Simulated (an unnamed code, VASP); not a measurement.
# AlPt in VASP and in the unnamed code

Contents of INCAR:

```
  PREC = Accurate
  ENCUT = 500
  EDIFF = 1E-7
  ISMEAR = 0
  SIGMA = 0.1
  LREAL = F
  LASPH = T
  NELM = 120
  ALGO = Normal
  ISIF = 3
  LWAVE = F
  LCHARG = F
  GGA = PE
  IBRION = 2
  NSW = 100
  EDIFFG = -0.01
  GGA_COMPAT = F
  NELMIN = 4
```

The input KPOINTS:

```
Automatic mesh
0
Gamma
  18 18 18
```

The input POSCAR:

```
AlPt
1.0
    0.0000000000      2.5670523497      2.5670523497
    2.5670523497      0.0000000000      2.5670523497
    2.5670523497      2.5670523497      0.0000000000
Al Pt
1 1
Direct
    0.5000000000      0.5000000000      0.5000000000
    0.0000000000      0.0000000000      0.0000000000
```

Input for the unnamed code:

```yaml
crystal:
  lattice:
    - [0.0, 2.5670523497, 2.5670523497]
    - [2.5670523497, 0.0, 2.5670523497]
    - [2.5670523497, 2.5670523497, 0.0]
  atoms:
    - { symbol: Al, position: [0.5, 0.5, 0.5] }
    - { symbol: Pt, position: [0.0, 0.0, 0.0] }
basis:
  ecutwfc: 420
kpoints:
  mp_grid: { grid: [18, 18, 18] }
hamiltonian:
  xc: pbe
scf:
  occupations: { method: gaussian, width: 0.1 }
output:
  forces: true
  stress: true
  eigenvalues: true
relax:
  adjacent_minimum: "off"
  f_tol: 0.01
  max_steps: 80
  cell: { stress_tol: 0.05 }
```

Change from the starting cell: species swapped into the PbSe type (Fm-3m, No. 225).

Alike in both runs: task relaxation of cell and atoms; functional PBE; k mesh 18 × 18 × 18; occupations gaussian, width 0.1 eV; no spin polarisation.

|  | VASP | unnamed code |
| --- | --- | --- |
| version | VASP 6.6.1 | unnamed code |
| potentials or method | VASP PAW PBE potentials, release 64 (Al, Pt) | scalar-relativistic, plane waves, PAW |
| plane-wave cutoff (eV) | 500 | 420 |
| valence electrons in the cell | 13 | 21 |

VASP gave:

| Quantity | Value |
| --- | --- |
| gap on the k mesh at the Fermi level, each at its own relaxed structure (eV) | none |
| relaxed volume (Å³/atom) | 16.92 |
| relaxed length of the cell vector where the two differ most in proportion (Å) | 3.630 |

Problem. Estimate the unnamed code's values.

Solution. gap on the k mesh at the Fermi level, each at its own relaxed structure (eV): none; relaxed volume (Å³/atom): 16.94; relaxed length of the cell vector where the two differ most in proportion (Å): 3.632.

A gap of «none» marks a metal or a gap that the smearing closes. VASP's potentials hold 13 valence electrons a cell and the unnamed code's 21, so a difference there can come from the potentials and not from the codes.

Spin-orbit coupling is off throughout. Noted on VASP's run: the relaxation stopped at its first step, so nothing moved.

How long it took:

|  | VASP | unnamed code |
| --- | --- | --- |
| wall time | not given | 11 s |
| run on | 1 core | 1 thread |
| processor | Intel Xeon 8259CL | Intel Xeon Platinum 8375C (Ice Lake) |
| launch command | `mpirun -np 1 vasp_std > vasp.out` | `dft run input.yaml --threads 1 --pin off --max-ram 2560MiB --backend cpu --events-out ev --progress --plain --runs-dir out` |

Each time is that of a single run on a host shared with other jobs, which can slow it. The unnamed code's time covers its whole relaxation, of 3 steps. The unnamed code was a development build.
